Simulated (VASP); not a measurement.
Write the native input for VASP 6.6.1 that does the following.

```
Task                   : single point
Functional             : PBE
Dispersion             : D3(BJ)
Potentials or basis    : VASP PAW PBE potentials, release 64 (S, Ta_pv)
Cutoff                 : 400 eV
k mesh                 : 12 × 12 × 1
Occupations            : gaussian, width 0.04 eV
Spin                   : no spin polarisation
Dipole correction      : yes
Further INCAR settings : ALGO = Normal; EDIFF = 1e-06; NBANDS = 18; NELMDL = -8
```

The structure of TaS2 lies in POSCAR:

```
TaS2
1.0
    3.2601090657      0.0000000000      0.0000000000
   -1.6300545328      2.8233372700      0.0000000000
    0.0000000000      0.0000000000     25.9000000000
S Ta
2 1
Direct
    0.6666666667      0.3333333333      0.2985674747
    0.6666666667      0.3333333333      0.4207144218
    0.3333333333      0.6666666667      0.3597517970
```

The input as run:

INCAR

```
SYSTEM = TaS2
PREC = Accurate ; ENCUT = 400
EDIFF = 1E-6 ; ISMEAR = 0
SIGMA = 0.04 ; LREAL = .False.
LASPH = .True. ; NELM = 120
ALGO = Normal ; ISIF = 2
LWAVE = .False. ; LCHARG = .True.
LDIPOL = .True. ; IDIPOL = 3
DIPOL = 0.5 0.5 0.360 ; GGA = PE
IVDW = 12 ; LELF = .True.
LVHAR = .True. ; LVACPOTAV = .True.
NBANDS = 18 ; GGA_COMPAT = .False.
NELMDL = -8
```

KPOINTS

```
regular mesh
0
Gamma
  12 12 1
  0 0 0
```

Potentials or basis: VASP PAW PBE potentials, release 64 (S, Ta_pv).

Launch:

```sh
$ cat potpaw_PBE.64/S/POTCAR potpaw_PBE.64/Ta_pv/POTCAR > POTCAR
$ mpirun -np 1 vasp_std > vasp.out
```

It gave:

| Item | Value |
| --- | --- |
| Largest force | 0.077 eV/Å |
| Band gap on the k mesh | zero (an odd number of electrons rules out a gap without spin polarisation) |
| Dispersion energy per atom | -0.297 eV |

Caveat: spin-orbit coupling is left out, which moves the levels of the heavy elements.

Run time: 66 s on 1 thread of Intel(R) Xeon(R) Platinum 8375C CPU @ 2.90GHz (Ice Lake) (shared host), peak memory 0.33 GiB.
